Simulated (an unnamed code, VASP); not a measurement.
# One calculation of MoPd, two programs

```
Mo Pd
1.0
     2.79390    0.00000    0.00000
    -1.39695    2.41958    0.00000
     0.00000    0.00000    4.56637
Mo Pd
1 1
Direct
  0.66667 0.33333 0.50000
  0.33333 0.66667 0.00000
```

Alike in both runs: task single point; functional LDA; k mesh 9 × 9 × 4; occupations gaussian, width 0.1 eV; no spin polarisation.

```csv
,VASP,unnamed code
version,VASP 6.6.1,unnamed code
potentials or method,"VASP PAW LDA potentials, release 64 (Mo_sv, Pd)","scalar-relativistic, plane waves, PAW"
plane-wave cutoff (eV),500,420
valence electrons in the cell,24,32
```

The unnamed code gave:

```
gap on the k mesh at the Fermi level (eV)                     : none
pressure (GPa)                                                : -15.0
traceless stress, the component that is largest in VASP (GPa) : 0.88
```

Problem. Which values does VASP return?

Solution. gap on the k mesh at the Fermi level (eV): none; pressure (GPa): -14.4; traceless stress, the component that is largest in VASP (GPa): 1.11.

LDA's correlation is that of Perdew and Zunger in VASP and of Perdew and Wang (1992) in the unnamed code. A gap of «none» marks a metal or a gap that the smearing closes. VASP's potentials hold 24 valence electrons a cell and the unnamed code's 32, so a difference there can come from the potentials and not from the codes.

Cost of the runs:

|  | VASP | unnamed code |
| --- | --- | --- |
| wall time | not given | 3.6 s |
| run on | 1 core | 1 thread |
| processor | Intel Xeon 8259CL | Arm Neoverse N1 |
| launch command | `mpirun -np 1 vasp_std > vasp.out` | `dft run input.yaml --threads 1 --pin off --max-ram 1228MiB --backend cpu --events-out ev --progress --plain --runs-dir out` |

Each run was timed once on a shared host, so it is rough. A time includes anything else that the run computed. The unnamed code was a development build. These times show the scale of the cost.
